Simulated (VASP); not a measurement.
# Al2GaAs3 (Imm2) in VASP: single point with PBE

Aim: the single point of Al2GaAs3 with PBE.

Everything below comes from runs of VASP 6.6.1. Logs are shortened: lines on timing, memory, paths and dates and some standing lists are left out, and cuts for length are marked.

## Step 1: The cell of the first run

It takes space group Imm2 (No. 44, orthorhombic). Conventional cell: a = 4.014 Å, b = 12.040 Å, c = 5.673 Å, α = 90.00°, β = 90.00°, γ = 90.00°. Al (site symmetry m) has 4 As at 2.46 Å within 3.2 Å. Within 3.2 Å of As (site symmetry m) lie 3 Al at 2.46 Å and 1 Ga at 2.46 Å. As (site symmetry mm2) has 2 Al at 2.46 Å and 2 Ga at 2.46 Å within 3.2 Å. Within 3.2 Å of Ga (site symmetry mm2) lie 4 As at 2.46 Å.

## Step 2: Single point, PBE

INCAR reads:

```
  PREC = Accurate
  ENCUT = 520
  EDIFF = 1E-6
  ISMEAR = -1
  SIGMA = 0.02
  LREAL = False
  LASPH = True
  NELM = 60
  ALGO = Normal
  ISIF = 2
  LWAVE = False
  LCHARG = False
  GGA = PE
  NBANDS = 26
```

KPOINTS reads:

```
regular mesh
0
Gamma
  8 8 8
```

POSCAR reads:

```
Al2GaAs3
1.0
   -2.0068761477      6.0200361300      2.8366996733
    2.0068761477     -6.0200361300      2.8366996733
    2.0068761477      6.0200361300     -2.8366996733
Al As Ga
2 3 1
Direct
    0.6664825672      0.9998082678      0.6666742993
    0.3331339685     -0.0001917322      0.3333257007
    0.4169586366      0.2502519072      0.1667067294
    0.0835451777      0.2502519072      0.8332932706
    0.7496802381      0.2496802381      0.5000000000
    0.0001994118      0.0001994118      0.0000000000
```

Potentials or basis: VASP PAW PBE potentials, release 64 (Al, As, Ga_d).

Run with:

```sh
$ cat potpaw_PBE.64/Al/POTCAR potpaw_PBE.64/As/POTCAR potpaw_PBE.64/Ga_d/POTCAR > POTCAR
$ mpirun -np 1 vasp_std > vasp.out
```

OUTCAR:

```text
PREC = Accurate
   ENCUT = 520
   EDIFF = 1E-6
   ISMEAR = -1
   LREAL = False
   LASPH = True
   NELM = 60
   ISIF = 2
   GGA = PE

 ion  position               nearest neighbor table
   1  0.666  1.000  0.667-   3 2.46   3 2.46   5 2.46   4 2.46
   2  0.333  1.000  0.333-   4 2.46   4 2.46   5 2.46   3 2.46
   3  0.417  0.250  0.167-   1 2.46   1 2.46   6 2.46   2 2.46
   4  0.084  0.250  0.833-   2 2.46   2 2.46   6 2.46   1 2.46
   5  0.750  0.250  0.500-   2 2.46   1 2.46   6 2.46   6 2.46
   6  0.000  0.000  0.000-   3 2.46   4 2.46   5 2.46   5 2.46

  LATTYP: Found a body centered orthorhombic cell.
 ALAT       =     4.0137522954
 B/A-ratio  =     1.4134901531
 C/A-ratio  =     2.9997048582

  Lattice vectors:

 A1 = (   2.0068761477,  -6.0200361300,  -2.8366996733)
 A2 = (  -2.0068761477,  -6.0200361300,   2.8366996733)
 A3 = (  -2.0068761477,   6.0200361300,  -2.8366996733)

Analysis of symmetry for initial positions (statically):
=====================================================================
 Subroutine PRICEL returns:
 Original cell was already a primitive cell.

 Routine SETGRP: Setting up the symmetry group for a
 body centered orthorhombic supercell.

 Subroutine GETGRP returns: Found  4 space group operations
 (whereof  4 operations were pure point group operations)
 out of a pool of  8 trial point group operations.

The static configuration has the point symmetry C_2v.

Analysis of symmetry for dynamics (positions and initial velocities):
=====================================================================
 Subroutine PRICEL returns:
 Original cell was already a primitive cell.

 Routine SETGRP: Setting up the symmetry group for a
 body centered orthorhombic supercell.

 Subroutine GETGRP returns: Found  4 space group operations
 (whereof  4 operations were pure point group operations)
 out of a pool of  8 trial point group operations.

The dynamic configuration has the point symmetry C_2v.

 Subroutine INISYM returns: Found  4 space group operations
 (whereof  4 operations are pure point group operations),
 and found     1 'primitive' translations

----------------------------------------------------------------------------------------

                                     Primitive cell

  volume of cell :     137.0860

  direct lattice vectors                    reciprocal lattice vectors
    -2.006876148  6.020036130  2.836699673     0.000000000  0.083055980  0.176261169
     2.006876148 -6.020036130  2.836699673     0.249143427  0.000000000  0.176261169
     2.006876148  6.020036130 -2.836699673     0.249143427  0.083055980  0.000000000

  length of vectors
     6.950917343  6.950917343  6.950917343     0.194849417  0.305189198  0.262622815

  position of ions in fractional coordinates (direct lattice)
     0.666482567  0.999808268  0.666674299
     0.333133969  0.999808268  0.333325701
     0.416958637  0.250251907  0.166706729
     0.083545178  0.250251907  0.833293271
     0.749680238  0.249680238  0.500000000
     0.000199412  0.000199412  0.000000000

  ion indices of the primitive-cell ions
   primitive index   ion index
                 1           1
                 2           2
                 3           3
                 4           4
                 5           5
                 6           6

----------------------------------------------------------------------------------------

 KPOINTS: regular mesh

Automatic generation of k-mesh.
 Grid dimensions read from file:
 generate k-points for:    8    8    8

 Generating k-lattice:

  Cartesian coordinates                     Fractional coordinates (reciprocal lattice)
     0.000000000  0.010381997  0.022032646     0.125000000 -0.000000000  0.000000000
     0.031142928  0.000000000  0.022032646     0.000000000  0.125000000  0.000000000
     0.031142928  0.010381997  0.000000000     0.000000000 -0.000000000  0.125000000

  Length of vectors
     0.024356177  0.038148650  0.032827852

  Shift w.r.t. Gamma in fractional coordinates (k-lattice)
     0.000000000  0.000000000  0.000000000

 Subroutine IBZKPT returns following result:
 ===========================================

 Found     95 irreducible k-points:

 Following reciprocal coordinates:
            Coordinates               Weight
  0.000000  0.000000  0.000000      1.000000
  0.125000 -0.000000  0.000000      4.000000
  0.250000 -0.000000  0.000000      4.000000
  0.375000 -0.000000  0.000000      4.000000
  0.500000 -0.000000  0.000000      2.000000
 -0.000000  0.125000  0.000000      4.000000
[... 16 lines left out ...]
  0.125000  0.375000  0.000000      8.000000
  0.250000  0.375000  0.000000      8.000000
 [... further k-points ...]
   k-points           NKPTS =     95   k-points in BZ     NKDIM =     95   number of bands    NBANDS=     26
   number of dos      NEDOS =    301   number of ions     NIONS =      6
   total plane-waves  NPLWV = 157464
   dimension x,y,z NGX =    54 NGY =   54 NGZ =   54
   dimension x,y,z NGXF=   108 NGYF=  108 NGZF=  108
   ions per type =               2   3   1
   NGX,Y,Z   is equivalent  to a cutoff of  12.92, 12.92, 12.92 a.u.
   NGXF,Y,Z  is equivalent  to a cutoff of  25.83, 25.83, 25.83 a.u.
 SYSTEM =  unknown system
   PREC   = accura    normal or accurate (medium, high low for compatibility)
   ISTART =      0    job   : 0-new  1-cont  2-samecut
   ICHARG =      2    charge: 1-file 2-atom 10-const
   ISPIN  =      1    spin polarized calculation?
   LNONCOLLINEAR =      F non collinear calculations
   LSORBIT =      F    spin-orbit coupling
   LASPH  =      T    aspherical Exc in radial PAW
   ENCUT  =  520.0 eV  38.22 Ry    6.18 a.u.  12.92 12.92 12.92*2*pi/ulx,y,z
   NELM   =     60;   NELMIN=  2; NELMDL= -5     # of ELM steps
   EDIFF  = 0.1E-05   stopping-criterion for ELM
   LREAL  =      F    real-space projection
   EDIFFG = 0.1E-04   stopping-criterion for IOM
   NSW    =      0    number of steps for IOM
   IBRION =     -1    ionic relax: 0-MD 1-quasi-New 2-CG
   NFREE  =      0    steps in history (QN), initial steepest desc. (CG)
   ISIF   =      2    stress and relaxation
   ISYM   =      2    0-nonsym 1-usesym 2-fastsym
   POTIM  = 0.5000    time-step for ionic-motion
   TEBEG  =    0.0;   TEEND  =   0.0 temperature during run
   PSTRESS=    0.0 pullay stress
   NELECT =      34.0000    total number of electrons
   NUPDOWN=      -1.0000    fix difference up-down
   EMIN   =  10.00;   EMAX   =-10.00  energy-range for DOS
   EFERMI =   0.00;   METHOD = LEGACY
   ISMEAR =    -1;   SIGMA  =   0.02  broadening in eV -4-tet -1-fermi 0-gaus
   EFERMI_NEDOS =   21; number of points for ismear=-14 and -15
   IALGO  =     38    algorithm
   IMIX   =      4    mixing-type and parameters
     AMIX     =   0.40;   BMIX     =  1.00
     AMIX_MAG =   1.60;   BMIX_MAG =  1.00
  volume/ion in A,a.u.               =      22.85       154.18
  Fermi-wavevector in a.u.,A,eV,Ry     =   1.028577  1.943729 14.394564  1.057971
  Thomas-Fermi vector in A             =   2.162581
   LORBIT       =      0    0 simple, 1 ext, 2 COOP (PROOUT), +10 PAW based schemes
   GGA     = PE    functional components
   LHFCALC =     F    Hartree Fock is set to
   AEXX    =    0.0000 exact exchange contribution
   IVDW    =     0    specifies the selected vdW correction
   LEPSILON=     F    determine dielectric tensor
   LRPA    =     F    only Hartree local field effects (RPA)
 non-spin polarized calculation
  energy-cutoff  :      520.00
  volume of cell :      137.09
 maximum number of plane-waves:      3728
 NGX is ok and might be reduce to    54
   NGX = 25   NGY = 25   NGZ = 25

 number of electron      33.9999997 magnetization

 Free energy of the ion-electron system (eV)
  ---------------------------------------------------
  ext. energy  EPLUGINS =         0.00000000
  ---------------------------------------------------
  free energy    TOTEN  =       -27.00125945 eV

  energy without entropy =      -27.00125945  energy(sigma->0) =      -27.00125945

 E-fermi :   4.2165     XC(G=0):  -9.1885

 val. band max:        3.8205239868   @ k =   0.0000   0.0000   0.0000
 cond. band min:       5.2604471569   @ k =   0.0000   0.0000   0.0000
 fundamental gap:      1.4399231701
 Fermi energy:         4.2165055833

 k-point     1 :       0.0000    0.0000    0.0000
  band No.  band energies     occupation
      1     -10.7364      2.00000
      2     -10.7130      2.00000
      3     -10.6819      2.00000
      4     -10.6380      2.00000
      5     -10.6282      2.00000
      6      -8.2809      2.00000
[... 18 lines left out ...]
     25      10.0797      0.00000
     26      11.0803      0.00000

 k-point     2 :       0.1250   -0.0000    0.0000
  band No.  band energies     occupation
      1     -10.7367      2.00000
      2     -10.7133      2.00000
      3     -10.6819      2.00000
      4     -10.6378      2.00000
      5     -10.6281      2.00000
      6      -8.2155      2.00000
[... 18 lines left out ...]
     25       9.6406      0.00000
     26      10.2772      0.00000

 k-point     3 :       0.2500   -0.0000    0.0000
  band No.  band energies     occupation
      1     -10.7375      2.00000
      2     -10.7143      2.00000
      3     -10.6821      2.00000
      4     -10.6374      2.00000
      5     -10.6281      2.00000
      6      -8.0241      2.00000
[... 18 lines left out ...]
     25       8.9464      0.00000
     26       9.3747      0.00000

 k-point     4 :       0.3750   -0.0000    0.0000
  band No.  band energies     occupation
      1     -10.7382      2.00000
      2     -10.7153      2.00000
      3     -10.6822      2.00000
      4     -10.6371      2.00000
      5     -10.6281      2.00000
      6      -7.7235      2.00000
[... 18 lines left out ...]
     25       9.3656      0.00000
     26       9.4080      0.00000
[... 496 lines left out ...]
      1     -10.7384      2.00000
      2     -10.7110      2.00000
      3     -10.6893      2.00000
      4     -10.6369      2.00000
      5     -10.6306      2.00000
      6      -7.0896      2.00000
[... 18 lines left out ...]
     25      10.6255      0.00000
     26      10.6313      0.00000

 k-point    23 :       0.1250    0.3750    0.0000
  band No.  band energies     occupation
      1     -10.7389      2.00000
      2     -10.7113      2.00000
      3     -10.6891      2.00000
      4     -10.6369      2.00000
      5     -10.6304      2.00000
      6      -6.8966      2.00000
[... 18 lines left out ...]
     25       9.6041      0.00000
     26      10.1811      0.00000

 k-point    24 :       0.2500    0.3750    0.0000
  band No.  band energies     occupation
      1     -10.7386      2.00000
      2     -10.7112      2.00000
      3     -10.6889      2.00000
      4     -10.6369      2.00000
      5     -10.6306      2.00000
      6      -6.8020      2.00000
[... 18 lines left out ...]
     25       9.3103      0.00000
     26       9.5663      0.00000

 [... further k-points ...]
[... 5 lines left out ...]
  --------------------------------------------------------------------------------------
  -------------------------------------------------------------------------------------
  Total        2.0348662      2.0248785      2.0242070      0.0000000      0.0000000      0.0000000
  in kB       23.7822759     23.6655460     23.6576986      0.0000000      0.0000000      0.0000000
  external PRESSURE =      23.7018402 kB  Pullay stress =       0.0000000 kB

 VOLUME and BASIS-vectors are now :
 -----------------------------------------------------------------------------
  energy-cutoff  :      520.00
  volume of cell :      137.09
      direct lattice vectors                 reciprocal lattice vectors
    -2.006876148  6.020036130  2.836699673     0.000000000  0.083055980  0.176261169
     2.006876148 -6.020036130  2.836699673     0.249143427  0.000000000  0.176261169
     2.006876148  6.020036130 -2.836699673     0.249143427  0.083055980  0.000000000

 POSITION                                       TOTAL-FORCE (eV/Angst)
 -----------------------------------------------------------------------------------
      2.00688      2.00677      2.83561        -0.000000      0.002074      0.004587
      2.00688     -2.00677      2.83561        -0.000000     -0.002074      0.004587
     -0.00000      2.00716      1.41978        -0.000000      0.047506      0.029596
      2.00688      4.01288     -1.41692        -0.000000     -0.047506      0.029596
      0.00000      6.02004      1.41654         0.000000      0.000000     -0.059211
      0.00000      0.00000      0.00113         0.000000      0.000000     -0.009155
 -----------------------------------------------------------------------------------
    total drift:                               -0.000001     -0.000001      0.000071

  FREE ENERGIE OF THE ION-ELECTRON SYSTEM (eV)
  ---------------------------------------------------
  free  energy   TOTEN  =       -27.0012594456 eV

  energy  without entropy=      -27.0012594456  energy(sigma->0) =      -27.00125945
```

It took 9.9 min on 1 thread of AMD EPYC 7R43 (Zen 3), shared host; peak memory 0.57 GiB.

What came out:

```
Free energy            : -27.0013 eV
Pressure               : 2.4 GPa
Largest force          : 0.059 eV/Å
Band gap on the k mesh : 1.44 eV, direct
```

Forces in eV/Å, atoms in the order of the input:
```
Al   0.000  0.002  0.005
Al   0.000 -0.002  0.005
As   0.000  0.048  0.030
As   0.000 -0.048  0.030
As   0.000  0.000 -0.059
Ga   0.000  0.000 -0.009
```

Levels at points of the mesh, in eV from the valence-band top:
```csv
k point,band 13,band 14,band 15,band 16,band 17,band 18,band 19,band 20,band 21,band 22
"(0.00, 0.00, 0.00)",-1.66,-1.66,-0.01,0.00,0.00,1.44,2.46,2.59,4.09,4.09
"(0.50, 0.00, 0.00)",-1.48,-1.40,-1.27,-0.91,-0.91,1.62,2.84,3.00,4.17,4.33
"(0.00, 0.50, 0.00)",-3.24,-2.15,-2.14,-0.92,-0.91,1.68,3.88,3.92,4.35,4.53
"(0.50, 0.50, 0.00)",-2.84,-2.31,-2.31,-1.77,-1.74,1.46,1.98,3.54,3.74,4.23
"(0.50, 0.50, 0.50)",-2.31,-1.83,-1.77,-0.47,-0.33,1.45,1.98,3.14,3.49,4.62
```
